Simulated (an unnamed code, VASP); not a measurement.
**SiNi in VASP and in the unnamed code**

INCAR

```
PREC     = Accurate       # precision mode
ENCUT    = 520            # plane-wave cutoff, eV
EDIFF    = 1E-6           # SCF threshold, eV
ISMEAR   = 0              # smearing method
SIGMA    = 0.1            # smearing width, eV
LREAL    = Auto         
LASPH    = True           # aspherical terms in the spheres
NELM     = 60             # most SCF steps
ALGO     = Fast           # electronic algorithm
ISIF     = 2              # what is computed and relaxed
LWAVE    = False          # write WAVECAR
LCHARG   = False          # write CHGCAR
GGA      = PS             # functional
NBANDS   = 70             # bands
```

The input KPOINTS:

```
Automatic mesh
0
Gamma
  8 5 6
```

POSCAR

```
SiNi
1.0
   -5.2436570000     -0.2924970000      0.0116340000
   -2.7890760000     -3.7784660000      5.1268530000
   -2.4727470000      3.1682000000      4.9067620000
Si Ni
8 8
Direct
    0.7738101864      0.6644443450      0.1691252357
    0.8416240286      0.1590651611      0.6955852183
    0.3250264017      0.1972760279      0.6874067417
    0.9768554930      0.0854109686      0.0784555563
    0.9090376033      0.5907857171      0.5520003206
    0.4256477199      0.5525811418      0.5601734886
    0.5373465716      0.9789628190      0.4133552575
    0.2133181907      0.7708941559      0.8342292792
    0.2821221511      0.6969513318      0.1934945859
    0.4685259069      0.0528931753      0.0540978372
    0.0711401508      0.4447953910      0.9146467655
    0.0887202379      0.9266661304      0.4623918090
    0.5913683363      0.4222120840      0.9103084875
    0.1592842642      0.3276390003      0.3372820723
    0.6619587369      0.8231860279      0.7851828679
    0.6795246957      0.3050553696      0.3329372401
```

Input for the unnamed code:

```yaml
crystal:
  lattice:
    - [-5.243657, -0.292497, 0.011634]
    - [-2.789076, -3.778466, 5.126853]
    - [-2.472747, 3.1682, 4.906762]
  atoms:
    - { symbol: Si, position: [0.7738101864, 0.664444345, 0.1691252357] }
    - { symbol: Si, position: [0.8416240286, 0.1590651611, 0.6955852183] }
    - { symbol: Ni, position: [0.2821221511, 0.6969513318, 0.1934945859] }
    - { symbol: Si, position: [0.3250264017, 0.1972760279, 0.6874067417] }
    - { symbol: Si, position: [0.976855493, 0.0854109686, 0.0784555563] }
    - { symbol: Si, position: [0.9090376033, 0.5907857171, 0.5520003206] }
    - { symbol: Ni, position: [0.4685259069, 0.0528931753, 0.0540978372] }
    - { symbol: Si, position: [0.4256477199, 0.5525811418, 0.5601734886] }
    - { symbol: Ni, position: [0.0711401508, 0.444795391, 0.9146467655] }
    - { symbol: Ni, position: [0.0887202379, 0.9266661304, 0.462391809] }
    - { symbol: Ni, position: [0.5913683363, 0.422212084, 0.9103084875] }
    - { symbol: Si, position: [0.5373465716, 0.978962819, 0.4133552575] }
    - { symbol: Si, position: [0.2133181907, 0.7708941559, 0.8342292792] }
    - { symbol: Ni, position: [0.1592842642, 0.3276390003, 0.3372820723] }
    - { symbol: Ni, position: [0.6619587369, 0.8231860279, 0.7851828679] }
    - { symbol: Ni, position: [0.6795246957, 0.3050553696, 0.3329372401] }
basis:
  ecutwfc: 420
kpoints:
  mp_grid: { grid: [8, 5, 6] }
hamiltonian:
  xc: pbesol
scf:
  occupations: { method: gaussian, width: 0.1 }
  n_extra_bands: 8
output:
  forces: true
  stress: true
  eigenvalues: true
  populations: true
  dos:
    method: { smearing: { sigma: 0.1, scheme: gaussian } }
    projected: true
    de: 0.02
  write_density: true
  write_potential: true
  elf: true
  volumetric_format: npy
```

Alike in both runs: task single point; functional PBEsol; k mesh 8 × 5 × 6; occupations gaussian, width 0.1 eV; no spin polarisation.

|  | VASP | unnamed code |
| --- | --- | --- |
| version | VASP 6.6.1 | unnamed code |
| potentials or method | VASP PAW PBE potentials, release 64 (Si, Ni) | scalar-relativistic, plane waves, PAW |
| plane-wave cutoff (eV) | 520 | 420 |
| valence electrons in the cell | 112 | 176 |

The unnamed code gave:

```
gap on the k mesh at the Fermi level (eV) : none
pressure (GPa)                            : -0.1
rms of the force components (eV/Å)        : 0.038
```

Q: Which values does VASP return?

A: gap on the k mesh at the Fermi level (eV): none; pressure (GPa): 0.1; rms of the force components (eV/Å): 0.038.

VASP's potentials were made for PBE, not for PBEsol. A gap of «none» marks a metal or a gap that the smearing closes. VASP's potentials hold 112 valence electrons a cell and the unnamed code's 176, so a difference there can come from the potentials and not from the codes. The unnamed code's warnings: structure snapped to symmetry.

How long it took:

|  | VASP | unnamed code |
| --- | --- | --- |
| wall time | not given | 40 s |
| run on | 1 core | 4 threads |
| processor | virtual AMD Turin | Intel Xeon Platinum 8488C (Sapphire Rapids) |
| launch command | `mpirun -np 1 vasp_std > vasp.out` | `dft run input.yaml --threads 4 --pin off --max-ram 9216MiB --backend cpu --events-out ev --progress --plain --runs-dir out` |

Each time is that of a single run on a host shared with other jobs, which can slow it. A time includes anything else that the run computed. The unnamed code was a development build. These times show the scale of the cost.
